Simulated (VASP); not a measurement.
# AlGa15O24 (P1) in VASP: a series of runs, part 2 of 2

VASP 6.6.1. The steps go on from the part before.

### 3 Single point, PBEsol

Input file INCAR:

```
ALGO = Normal ; EDIFF = 1E-6
ENCUT = 700 ; GGA = PS
GGA_COMPAT = F ; ISIF = 2
ISMEAR = -1 ; ISYM = -1
KPAR = 1 ; LASPH = T
LCHARG = F ; LREAL = Auto
LWAVE = F ; NBANDS = 579
NELM = 120 ; PREC = Accurate
SIGMA = 0.05
```

Input file KPOINTS:

```
explicit points
1
Reciprocal
  0.25000000   0.25000000   0.25000000 1
```

Input file POSCAR:

```
AlGa15O24
1.0
   12.2531529012      0.0000000000     -0.0003770792
    0.0000000000      9.1192051110      0.0000000000
   -2.7547048475      0.0000000000     11.2668270858
Ga Al O
45 3 72
Direct
    0.4089220000      0.1667910000      0.1018630000
    0.4092180000      0.5001250000      0.1023580000
    0.4103930000      0.4986520000      0.6026940000
    0.4091260000      0.8338950000      0.1021600000
    0.4105260000      0.8349960000      0.6030970000
    0.1590490000      0.1672470000      0.1577180000
[... 112 lines left out ...]
    0.9956880000      0.8337790000      0.1282010000
    0.9955520000      0.8345680000      0.6268690000
```

Potentials or basis: VASP PAW PBE potentials, release 64 (Ga_d, Al, O).

Run with:

```console
> cat potpaw_PBE.64/Ga_d/POTCAR potpaw_PBE.64/Al/POTCAR potpaw_PBE.64/O/POTCAR > POTCAR
> mpirun -np 4 vasp_std > vasp.out
```

OUTCAR:

```text
EDIFF = 1E-6
   ENCUT = 700
   GGA = PS
   ISIF = 2
   ISMEAR = -1
   ISYM = -1
   LASPH = T
   LREAL = Auto
   NELM = 120
   PREC = Accurate

 ion  position               nearest neighbor table
   1  0.409  0.167  0.102-  50 1.84  93 1.84  91 1.84  55 1.87
   2  0.409  0.500  0.102-  52 1.84  93 1.84  95 1.84  57 1.87
   3  0.410  0.499  0.603-  51 1.84  96 1.84  94 1.85  58 1.87  46 3.03
   4  0.409  0.834  0.102-  54 1.84  91 1.84  95 1.84  59 1.87
   5  0.411  0.835  0.603-  53 1.84  96 1.84  92 1.85  60 1.87  46 3.03
   6  0.159  0.167  0.158- 115 1.94  69 1.95  67 1.95  55 2.02  81 2.07  79 2.07
   7  0.159  0.167  0.657- 116 1.94  70 1.94  68 1.94  56 2.02  80 2.07  82 2.07
   8  0.159  0.500  0.158-  69 1.95 117 1.95  71 1.95  57 2.01  83 2.07  81 2.08
   9  0.158  0.500  0.656- 118 1.94  72 1.94  70 1.95  58 2.02  82 2.07  84 2.08
  10  0.159  0.834  0.158-  71 1.95 119 1.95  67 1.95  59 2.02  83 2.07  79 2.08
  11  0.158  0.834  0.657- 120 1.94  72 1.94  68 1.95  60 2.02  80 2.07  84 2.07
  12  0.088  0.002  0.397-  68 1.84  65 1.84  61 1.84  79 1.87
  13  0.091  0.000  0.898-  67 1.84  62 1.84  66 1.84  80 1.88
  14  0.088  0.332  0.396-  70 1.84  63 1.84  61 1.85  81 1.87
  15  0.091  0.333  0.897-  69 1.84  62 1.84  64 1.84  82 1.87
  16  0.090  0.667  0.397-  72 1.84  63 1.84  65 1.84  83 1.87
[... 457 lines left out ...]
      4     -14.6423      2.00000
      5     -14.6160      2.00000
      6     -14.5024      2.00000
[... 517 lines left out ...]
    524       9.4380      0.00000
    525       9.5114      0.00000
 [bands above 525 left out]

------------------------ aborting loop because EDIFF is reached ----------------------------------------

  FORCE on cell =-STRESS in cart. coord.  units (eV):
  Direction    XX          YY          ZZ          XY          YZ          ZX
  --------------------------------------------------------------------------------------
  -------------------------------------------------------------------------------------
  Total       -0.3024235      0.9723826      0.3406115     -0.1291825      0.0047055      0.2177569
  in kB       -0.3848779      1.2374981      0.4334776     -0.1644035      0.0059884      0.2771273
  external PRESSURE =       0.4286993 kB  Pullay stress =       0.0000000 kB

 VOLUME and BASIS-vectors are now :
 -----------------------------------------------------------------------------
  energy-cutoff  :      700.00
  volume of cell :     1258.93
      direct lattice vectors                 reciprocal lattice vectors
    12.253152901  0.000000000 -0.000377079     0.081612262  0.000000000  0.019953949
     0.000000000  9.119205111  0.000000000     0.000000000  0.109658681  0.000000000
    -2.754704848  0.000000000 11.266827086     0.000002731  0.000000000  0.088756801

 POSITION                                       TOTAL-FORCE (eV/Angst)
 -----------------------------------------------------------------------------------
      4.72998      1.52100      1.14752         0.004725     -0.000818     -0.014484
      4.73224      4.56074      1.15310         0.000512      0.000301     -0.016077
      3.36836      4.54731      6.79029        -0.000099     -0.004614      0.013944
      4.73166      7.60446      1.15086         0.001969      0.001534     -0.015370
      3.36888      7.61450      6.79483         0.001072     -0.013875      0.013863
      1.51439      1.52516      1.77692        -0.017817      0.003645     -0.029635
[... 112 lines left out ...]
     11.84716      7.60340      1.44404        -0.001654     -0.000366      0.003044
     10.47181      7.61060      7.06245        -0.012974      0.002050     -0.007157
 -----------------------------------------------------------------------------------
    total drift:                               -0.031084      0.005801      0.012792

  FREE ENERGIE OF THE ION-ELECTRON SYSTEM (eV)
  ---------------------------------------------------
  free  energy   TOTEN  =      -777.7466772717 eV

  energy  without entropy=     -777.7466772717  energy(sigma->0) =     -777.74667727
```

OSZICAR:

```text
N       E                     dE             d eps       ncg     rms          rms(c)
DAV:   1     0.290135588720E+05    0.29014E+05   -0.39957E+05  1160   0.382E+03
DAV:   2     0.671561853558E+04   -0.22298E+05   -0.21337E+05  1160   0.120E+03
DAV:   3     0.215869680766E+03   -0.64997E+04   -0.61668E+04  1440   0.428E+02
DAV:   4    -0.767691339940E+03   -0.98356E+03   -0.96245E+03  1304   0.166E+02
[... 12 lines left out ...]
DAV:  17    -0.777746673945E+03    0.52456E-05   -0.14506E-04  1528   0.576E-02    0.175E-02
DAV:  18    -0.777746679805E+03   -0.58596E-05   -0.10705E-04  1616   0.266E-02    0.115E-02
DAV:  19    -0.777746677389E+03    0.24160E-05   -0.76012E-06  1080   0.350E-02    0.745E-03
DAV:  20    -0.777746677001E+03    0.38737E-06   -0.13590E-05  1384   0.208E-02    0.387E-03
DAV:  21    -0.777746677272E+03   -0.27043E-06   -0.82140E-06   960   0.893E-03
   1 F= -.77774668E+03 E0= -.77774668E+03  d E =-.232436E-10
```

Wall time 16 min (4 MPI ranks of Intel Xeon 6975P-C (Granite Rapids), shared host); peak memory 0.76 GiB.

Results:

```
Free energy            : -777.7467 eV
Pressure               : 0.0 GPa
Largest force          : 0.043 eV/Å
Band gap on the k mesh : 3.27 eV
```

Forces in eV/Å, atoms in the order of the input:
```
Ga   0.005 -0.001 -0.014
Ga   0.001  0.000 -0.016
Ga   0.000 -0.005  0.014
Ga   0.002  0.002 -0.015
Ga   0.001 -0.014  0.014
Ga  -0.018  0.004 -0.030
Ga  -0.018  0.003 -0.004
Ga  -0.022  0.003 -0.025
Ga  -0.010  0.001 -0.012
Ga  -0.014 -0.012 -0.034
Ga  -0.008 -0.007 -0.021
Ga  -0.010 -0.011  0.009
Ga  -0.001  0.001 -0.010
Ga  -0.002  0.008  0.003
Ga   0.001  0.009 -0.007
Ga  -0.007  0.001  0.010
Ga  -0.004  0.000 -0.003
Ga  -0.005 -0.003 -0.003
Ga   0.005  0.004  0.002
Ga  -0.003  0.010 -0.006
Ga   0.010  0.000  0.006
Ga  -0.004 -0.007 -0.012
Ga   0.011  0.001  0.013
Ga  -0.012 -0.002 -0.033
Ga  -0.010  0.003  0.001
Ga  -0.013  0.004 -0.038
Ga  -0.013  0.000  0.002
Ga  -0.004 -0.006 -0.042
Ga  -0.011  0.009  0.006
Ga   0.007  0.007  0.021
Ga   0.014  0.007  0.013
Ga   0.005 -0.004  0.019
Ga   0.021  0.001  0.017
Ga   0.003 -0.006  0.018
Ga   0.019  0.000  0.022
Ga  -0.006 -0.007 -0.002
Ga  -0.006  0.000  0.003
Ga  -0.006 -0.003  0.009
Ga   0.005  0.006  0.001
Ga  -0.003 -0.003  0.001
Ga   0.009  0.000  0.028
Ga   0.029  0.003 -0.002
Ga   0.014  0.003  0.022
Ga   0.022 -0.006  0.012
Ga   0.011 -0.004  0.029
Al   0.007  0.012  0.022
Al   0.004 -0.019 -0.016
Al  -0.002  0.000  0.001
O    0.000 -0.001  0.001
O   -0.004 -0.001  0.029
O   -0.002  0.002  0.009
O   -0.005  0.000  0.032
O    0.001  0.001  0.006
O   -0.010  0.000  0.032
O    0.017  0.002 -0.004
O    0.020 -0.006 -0.018
O    0.014  0.002 -0.009
O    0.018  0.002 -0.017
O    0.019 -0.004 -0.007
O    0.019  0.000 -0.021
O   -0.011  0.000 -0.002
O    0.004  0.001  0.001
O    0.006  0.001  0.002
O    0.008  0.000  0.004
O    0.005 -0.004  0.000
O    0.004 -0.003  0.002
O    0.007  0.001 -0.009
O    0.009  0.004 -0.028
O    0.008 -0.006 -0.015
O    0.008 -0.007 -0.031
O    0.007  0.005 -0.015
O    0.005  0.001 -0.027
O   -0.005  0.021  0.006
O   -0.009 -0.001  0.027
O   -0.007 -0.018  0.010
O   -0.010 -0.001  0.027
O   -0.011  0.002  0.019
O   -0.008  0.002  0.023
O   -0.016  0.003  0.018
O   -0.016 -0.005  0.011
O   -0.012 -0.006  0.020
O   -0.015 -0.005  0.009
O   -0.012  0.005  0.013
O   -0.017  0.004  0.021
O    0.017  0.025  0.012
O    0.018 -0.002 -0.027
O    0.011 -0.020  0.012
O    0.017 -0.002 -0.028
O    0.012  0.005  0.004
O    0.017  0.003 -0.030
O   -0.011  0.003 -0.005
O   -0.012 -0.007 -0.005
O   -0.008 -0.004  0.002
O   -0.006  0.009 -0.005
O   -0.002  0.005  0.006
O   -0.002  0.008 -0.010
O    0.006 -0.001  0.006
O    0.003  0.002  0.005
O    0.005 -0.011  0.004
O    0.002 -0.006 -0.001
O    0.011  0.014  0.002
O   -0.001  0.000  0.002
O    0.011 -0.003 -0.014
O    0.009  0.000 -0.030
O    0.004  0.001 -0.011
O    0.011  0.004 -0.016
O    0.009  0.001 -0.014
O    0.004 -0.001 -0.028
O    0.003  0.002  0.024
O   -0.014 -0.001  0.012
O   -0.024  0.001  0.022
O   -0.013 -0.001  0.002
O   -0.025 -0.003  0.024
O   -0.017  0.000  0.008
O   -0.003  0.000  0.007
O   -0.005  0.003 -0.011
O   -0.002 -0.001  0.000
O   -0.013  0.002 -0.007
O   -0.002  0.000  0.003
O   -0.013  0.002 -0.007
```

Stress tensor (GPa, compression positive):
```
-0.04 -0.02  0.03
-0.02  0.12  0.00
 0.03  0.00  0.04
```

Levels at points of the mesh, in eV from the valence-band top:
| k point | band 511 | band 512 | band 513 | band 514 | band 515 | band 516 |
| --- | --- | --- | --- | --- | --- | --- |
| (0.25, 0.25, 0.25) | -0.07 | -0.04 | 0.00 | 3.27 | 4.07 | 4.23 |

Caveat: the PAW data sets were made with another functional, which shifts forces and pressure a little; a shifted mesh leaves out Γ, where band edges can lie.
